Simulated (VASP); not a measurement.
# TaN (P-6m2) in VASP: single point with PBEsol

Aim: the single point of TaN with PBEsol.

All numbers are computed with VASP 6.6.1; they aren't measurements. Logs are shortened: lines on timing, memory, paths and dates and some standing lists are left out, and cuts for length are marked.

### Step 1. The cell of the first run

The structure is hexagonal, space group P-6m2 (No. 187). The conventional cell has a = 2.961 Å, b = 2.961 Å, c = 2.727 Å, α = 90.00°, β = 90.00°, γ = 120.00°. Ta (site symmetry -6m2) has 6 N at 2.19 Å and 8 Ta at 2.73 to 2.96 Å within 3.0 Å. N (site symmetry -6m2) has 6 Ta at 2.19 Å and 8 N at 2.73 to 2.96 Å within 3.0 Å.

### Step 2. Single point, PBEsol

Contents of INCAR:

```
ALGO = Normal ; EDIFF = 1E-6
ENCUT = 700 ; GGA = PS
GGA_COMPAT = False ; ISIF = 2
ISMEAR = 0 ; LASPH = True
LCHARG = False ; LREAL = False
LWAVE = False ; NBANDS = 16
NELM = 120 ; PREC = Accurate
SIGMA = 0.15
```

Contents of KPOINTS:

```
k-points
0
Gamma
  18 18 16
```

Contents of POSCAR:

```
TaN
1.0
    2.9606000000      0.0000000000      0.0000000000
   -1.4803000000      2.5639548105      0.0000000000
    0.0000000000      0.0000000000      2.7272000000
Ta N
1 1
Direct
    0.3333333333      0.6666666667      0.5000000000
    0.0000000000      0.0000000000      0.0000000000
```

Potentials or basis: VASP PAW PBE potentials, release 64 (Ta_sv_GW, N).

The run is started by

```sh
$ cat potpaw_PBE.64/Ta_sv_GW/POTCAR potpaw_PBE.64/N/POTCAR > POTCAR
$ mpirun -np 1 vasp_std > vasp.out
```

OUTCAR:

```text
EDIFF = 1E-6
   ENCUT = 700
   GGA = PS
   ISIF = 2
   ISMEAR = 0
   LASPH = True
   LREAL = False
   NELM = 120
   PREC = Accurate

 ion  position               nearest neighbor table
   1  0.333  0.667  0.500-   2 2.19   2 2.19   2 2.19   2 2.19   2 2.19   2 2.19
   2  0.000  0.000  0.000-   1 2.19   1 2.19   1 2.19   1 2.19   1 2.19   1 2.19

  LATTYP: Found a hexagonal cell.
 ALAT       =     2.9606000000
 C/A-ratio  =     0.9211646288

  Lattice vectors:

 A1 = (   2.9606000000,   0.0000000000,   0.0000000000)
 A2 = (  -1.4803000000,   2.5639548105,   0.0000000000)
 A3 = (   0.0000000000,   0.0000000000,   2.7272000000)

Analysis of symmetry for initial positions (statically):
=====================================================================
 Subroutine PRICEL returns:
 Original cell was already a primitive cell.

 Routine SETGRP: Setting up the symmetry group for a
 hexagonal supercell.

 Subroutine GETGRP returns: Found 12 space group operations
 (whereof 12 operations were pure point group operations)
 out of a pool of 24 trial point group operations.

The static configuration has the point symmetry D_3h.

Analysis of symmetry for dynamics (positions and initial velocities):
=====================================================================
 Subroutine PRICEL returns:
 Original cell was already a primitive cell.

 Routine SETGRP: Setting up the symmetry group for a
 hexagonal supercell.

 Subroutine GETGRP returns: Found 12 space group operations
 (whereof 12 operations were pure point group operations)
 out of a pool of 24 trial point group operations.

The dynamic configuration has the point symmetry D_3h.

 Subroutine INISYM returns: Found 12 space group operations
 (whereof 12 operations are pure point group operations),
 and found     1 'primitive' translations

----------------------------------------------------------------------------------------

                                     Primitive cell

  volume of cell :      20.7018

  direct lattice vectors                    reciprocal lattice vectors
     2.960600000  0.000000000  0.000000000     0.337769371  0.195011237  0.000000000
    -1.480300000  2.563954810  0.000000000     0.000000000  0.390022475  0.000000000
     0.000000000  0.000000000  2.727200000     0.000000000  0.000000000  0.366676445

  length of vectors
     2.960600000  2.960600000  2.727200000     0.390022475  0.390022475  0.366676445

  position of ions in fractional coordinates (direct lattice)
     0.333333333  0.666666667  0.500000000
     0.000000000  0.000000000  0.000000000

  ion indices of the primitive-cell ions
   primitive index   ion index
                 1           1
                 2           2

----------------------------------------------------------------------------------------

 KPOINTS: k-points

Automatic generation of k-mesh.
 Grid dimensions read from file:
 generate k-points for:   18   18   16

 Generating k-lattice:

  Cartesian coordinates                     Fractional coordinates (reciprocal lattice)
     0.018764965  0.010833958  0.000000000     0.055555556 -0.000000000  0.000000000
     0.000000000  0.021667915  0.000000000     0.000000000  0.055555556  0.000000000
     0.000000000  0.000000000  0.022917278     0.000000000  0.000000000  0.062500000

  Length of vectors
     0.021667915  0.021667915  0.022917278

  Shift w.r.t. Gamma in fractional coordinates (k-lattice)
     0.000000000  0.000000000  0.000000000

 Subroutine IBZKPT returns following result:
 ===========================================

 Found    333 irreducible k-points:

 Following reciprocal coordinates:
            Coordinates               Weight
  0.000000  0.000000  0.000000      1.000000
  0.055556 -0.000000  0.000000      6.000000
  0.111111 -0.000000  0.000000      6.000000
  0.166667 -0.000000  0.000000      6.000000
  0.222222 -0.000000  0.000000      6.000000
  0.277778  0.000000  0.000000      6.000000
[... 16 lines left out ...]
  0.333333  0.111111  0.000000     12.000000
  0.388889  0.111111  0.000000     12.000000
 [... further k-points ...]
   k-points           NKPTS =    333   k-points in BZ     NKDIM =    333   number of bands    NBANDS=     16
   number of dos      NEDOS =    301   number of ions     NIONS =      2
   total plane-waves  NPLWV =  18816
   dimension x,y,z NGX =    28 NGY =   28 NGZ =   24
   dimension x,y,z NGXF=    56 NGYF=   56 NGZF=   48
   ions per type =               1   1
   NGX,Y,Z   is equivalent  to a cutoff of  15.72, 15.72, 14.63 a.u.
   NGXF,Y,Z  is equivalent  to a cutoff of  31.45, 31.45, 29.26 a.u.
 SYSTEM =  unknown system
   PREC   = accura    normal or accurate (medium, high low for compatibility)
   ISTART =      0    job   : 0-new  1-cont  2-samecut
   ICHARG =      2    charge: 1-file 2-atom 10-const
   ISPIN  =      1    spin polarized calculation?
   LNONCOLLINEAR =      F non collinear calculations
   LSORBIT =      F    spin-orbit coupling
   LASPH  =      T    aspherical Exc in radial PAW
   ENCUT  =  700.0 eV  51.45 Ry    7.17 a.u.   6.39  6.39  5.88*2*pi/ulx,y,z
   NELM   =    120;   NELMIN=  2; NELMDL= -5     # of ELM steps
   EDIFF  = 0.1E-05   stopping-criterion for ELM
   LREAL  =      F    real-space projection
   EDIFFG = 0.1E-04   stopping-criterion for IOM
   NSW    =      0    number of steps for IOM
   IBRION =     -1    ionic relax: 0-MD 1-quasi-New 2-CG
   NFREE  =      0    steps in history (QN), initial steepest desc. (CG)
   ISIF   =      2    stress and relaxation
   ISYM   =      2    0-nonsym 1-usesym 2-fastsym
   POTIM  = 0.5000    time-step for ionic-motion
   TEBEG  =    0.0;   TEEND  =   0.0 temperature during run
   PSTRESS=    0.0 pullay stress
   NELECT =      18.0000    total number of electrons
   NUPDOWN=      -1.0000    fix difference up-down
   EMIN   =  10.00;   EMAX   =-10.00  energy-range for DOS
   EFERMI =   0.00;   METHOD = LEGACY
   ISMEAR =     0;   SIGMA  =   0.15  broadening in eV -4-tet -1-fermi 0-gaus
   EFERMI_NEDOS =   21; number of points for ismear=-14 and -15
   IALGO  =     38    algorithm
   IMIX   =      4    mixing-type and parameters
     AMIX     =   0.40;   BMIX     =  1.00
     AMIX_MAG =   1.60;   BMIX_MAG =  1.00
  volume/ion in A,a.u.               =      10.35        69.85
  Fermi-wavevector in a.u.,A,eV,Ry     =   1.562536  2.952764 33.218870  2.441518
  Thomas-Fermi vector in A             =   2.665440
   LORBIT       =      0    0 simple, 1 ext, 2 COOP (PROOUT), +10 PAW based schemes
   GGA     = PS    functional components
   LHFCALC =     F    Hartree Fock is set to
   AEXX    =    0.0000 exact exchange contribution
   IVDW    =     0    specifies the selected vdW correction
   LEPSILON=     F    determine dielectric tensor
   LRPA    =     F    only Hartree local field effects (RPA)
 non-spin polarized calculation
 Gauss-broadening in eV      SIGMA  =   0.15
  energy-cutoff  :      700.00
  volume of cell :       20.70
 maximum number of plane-waves:       892
 NGX is ok and might be reduce to    28

 number of electron      17.9999999 magnetization

 Free energy of the ion-electron system (eV)
  ---------------------------------------------------
  ext. energy  EPLUGINS =         0.00000000
  ---------------------------------------------------
  free energy    TOTEN  =       -26.19585452 eV

  energy without entropy =      -26.19456967  energy(sigma->0) =      -26.19521210

 E-fermi :  12.9074     XC(G=0): -14.0903

 val. band max:       12.8805873456   @ k =   0.0000   0.0000   0.3750
 cond. band min:      12.9441721548   @ k =   0.0556  -0.0000   0.4375
 fundamental gap:      0.0635848092
 Fermi energy:        12.9074464966

 k-point     1 :       0.0000    0.0000    0.0000
  band No.  band energies     occupation
      1     -55.4623      2.00000
      2     -21.5577      2.00000
      3     -21.5577      2.00000
      4     -21.5432      2.00000
      5      -5.1845      2.00000
      6       7.6519      2.00000
[... 8 lines left out ...]
     15      26.2680      0.00000
     16      28.9353      0.00000

 k-point     2 :       0.0556   -0.0000    0.0000
  band No.  band energies     occupation
      1     -55.4602      2.00000
      2     -21.5917      2.00000
      3     -21.5648      2.00000
      4     -21.5392      2.00000
      5      -5.1174      2.00000
      6       7.4596      2.00000
[... 8 lines left out ...]
     15      26.2277      0.00000
     16      29.0588      0.00000

 k-point     3 :       0.1111   -0.0000    0.0000
  band No.  band energies     occupation
      1     -55.4540      2.00000
      2     -21.6886      2.00000
      3     -21.5853      2.00000
      4     -21.5280      2.00000
      5      -4.9237      2.00000
      6       6.9923      2.00000
[... 8 lines left out ...]
     15      26.1411      0.00000
     16      29.4168      0.00000

 k-point     4 :       0.1667   -0.0000    0.0000
  band No.  band energies     occupation
      1     -55.4445      2.00000
      2     -21.8339      2.00000
      3     -21.6165      2.00000
      4     -21.5107      2.00000
      5      -4.6256      2.00000
      6       6.4098      2.00000
[... 8 lines left out ...]
     15      26.0800      0.00000
     16      29.9749      0.00000
[... 324 lines left out ...]
 k-point    22 :       0.2778    0.1111    0.0000
  band No.  band energies     occupation
      1     -55.4054      2.00000
      2     -22.3454      2.00000
      3     -21.7944      2.00000
      4     -21.4392      2.00000
      5      -3.3576      2.00000
      6       4.8839      2.00000
[... 8 lines left out ...]
     15      26.6604      0.00000
     16      28.7169      0.00000

 k-point    23 :       0.3333    0.1111    0.0000
  band No.  band energies     occupation
      1     -55.3964      2.00000
      2     -22.4579      2.00000
      3     -21.8338      2.00000
      4     -21.4227      2.00000
      5      -3.0508      2.00000
      6       4.6306      2.00000
[... 8 lines left out ...]
     15      26.2217      0.00000
     16      28.3471      0.00000

 k-point    24 :       0.3889    0.1111    0.0000
  band No.  band energies     occupation
      1     -55.3905      2.00000
      2     -22.5302      2.00000
      3     -21.8594      2.00000
      4     -21.4118      2.00000
      5      -2.8465      2.00000
      6       4.4821      2.00000
[... 8 lines left out ...]
     15      25.2437      0.00000
     16      28.6676      0.00000

 [... further k-points ...]
[... 5 lines left out ...]
  --------------------------------------------------------------------------------------
  -------------------------------------------------------------------------------------
  Total       -0.3025838     -0.3025838      5.7256757      0.0000000     -0.0000000      0.0000000
  in kB      -23.4179636    -23.4179636    443.1290683      0.0000000     -0.0000000      0.0000000
  external PRESSURE =     132.0977137 kB  Pullay stress =       0.0000000 kB

 VOLUME and BASIS-vectors are now :
 -----------------------------------------------------------------------------
  energy-cutoff  :      700.00
  volume of cell :       20.70
      direct lattice vectors                 reciprocal lattice vectors
     2.960600000  0.000000000  0.000000000     0.337769371  0.195011237  0.000000000
    -1.480300000  2.563954810  0.000000000     0.000000000  0.390022475  0.000000000
     0.000000000  0.000000000  2.727200000     0.000000000  0.000000000  0.366676445

 POSITION                                       TOTAL-FORCE (eV/Angst)
 -----------------------------------------------------------------------------------
     -0.00000      1.70930      1.36360        -0.000000     -0.000000      0.000000
      0.00000      0.00000      0.00000         0.000000      0.000000      0.000000
 -----------------------------------------------------------------------------------
    total drift:                                0.000000     -0.000000     -0.000000

  FREE ENERGIE OF THE ION-ELECTRON SYSTEM (eV)
  ---------------------------------------------------
  free  energy   TOTEN  =       -26.1958545228 eV

  energy  without entropy=      -26.1945696696  energy(sigma->0) =      -26.19521210
```

Wall time 86 s (1 thread of AMD EPYC 9R14 (Zen 4), shared host); peak memory 0.28 GiB.

Results:

```yaml
Free_energy: -26.1959 eV
Pressure: 13.2 GPa
Band_gap_on_the_k_mesh: zero (bands 9 and 10 overlap by 0.27 eV)
```

Stress tensor (GPa, compression positive):
```
-2.34  0.00  0.00
 0.00 -2.34  0.00
 0.00  0.00 44.31
```

Caveat: the stress differs along the axes, from -2 to 44 GPa; the PAW data sets were made with another functional, which shifts forces and pressure a little; spin-orbit coupling is left out, which moves the levels of the heavy elements.

The gap in the log of VASP goes by the Fermi energy; the results here count the filled bands.